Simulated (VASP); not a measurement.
Write the native input for VASP 6.6.1 that does the following.

| Quantity | Value |
| --- | --- |
| Task | single point |
| Functional | PBE |
| Potentials or basis | VASP PAW PBE potentials, release 64 (W_sv) |
| Cutoff | 520 eV |
| k mesh | 22 × 22 × 22 |
| Occupations | gaussian, width 0.15 eV |
| Spin | no spin polarisation |
| Dipole correction | no |
| Further INCAR settings | ALGO = Fast; EDIFF = 1e-06; NBANDS = 13 |

The structure of W lies in POSCAR:

```
W
1.0
   -1.8494780306      1.6402128979      1.6402128979
    1.6402128979     -1.8494780306      1.6402128979
    1.6402128979      1.6402128979     -1.8494780306
W
1
Direct
    0.0000000000      0.0000000000      0.0000000000
```

The input as run:

INCAR

```
SYSTEM = W
ALGO = Fast ; EDIFF = 1E-6
ENCUT = 520 ; GGA = PE
ISIF = 2 ; ISMEAR = 0
LASPH = .True. ; LCHARG = .False.
LREAL = .False. ; LWAVE = .False.
NBANDS = 13 ; NELM = 60
PREC = Accurate ; SIGMA = 0.15
```

KPOINTS

```
k-points
0
Gamma
  22 22 22
  0 0 0
```

Potentials or basis: VASP PAW PBE potentials, release 64 (W_sv).

Launch:

```bash
$ cat potpaw_PBE.64/W_sv/POTCAR > POTCAR
$ mpirun -np 1 vasp_std > vasp.out
```

It gave:

```json
{
  "Pressure": "-9.2 GPa",
  "Band gap on the k mesh": "zero (bands 7 and 8 overlap by 4.22 eV)"
}
```

Caveat: the cell stands under tension; spin-orbit coupling is left out, which moves the levels of the heavy elements.

Run time: 69 s on 1 thread of Intel(R) Xeon(R) 6975P-C (Granite Rapids) (shared host), peak memory 0.32 GiB.
